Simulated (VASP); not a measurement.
Ga: single point with LDA

Ga:

```xyz
1
Lattice="-1.4437 1.4437 1.4437 1.4437 -1.4437 1.4437 1.4437 1.4437 -1.4437" Properties=species:S:1:pos:R:3 pbc="T T T"
Ga    0.0000    0.0000    0.0000
```

This isn't the form of Ga at room conditions, which is orthorhombic.

```yaml
Program: VASP 6.6.1
Task: single point
Functional: LDA
Potentials_or_basis: VASP PAW LDA potentials, release 64 (Ga_d)
Cutoff: 500 eV
k_mesh: 18 × 18 × 18
Occupations: fermi-dirac, width 0.08 eV
Spin: no spin polarisation
```

The pressure is 57.7 GPa and the band gap on the k mesh is zero (an odd number of electrons rules out a gap without spin polarisation).

Levels at points of the mesh, in eV from the Fermi level:
| k point | band 4 | band 5 | band 6 | band 7 | band 8 | band 9 |
| --- | --- | --- | --- | --- | --- | --- |
| (0.00, 0.00, 0.00) | -15.51 | -15.51 | -15.39 | 18.95 | 18.95 | 18.95 |
| (0.50, 0.00, 0.00) | -15.49 | -15.18 | -6.38 | -4.80 | 9.80 | 11.55 |
| (0.50, 0.50, 0.50) | -15.26 | -15.26 | 1.54 | 1.54 | 1.54 | 5.89 |

Run time: 32 s on 1 thread of Intel Xeon 8481C (shared host), peak memory 0.13 GiB.

Caveat: the cell stands under pressure.
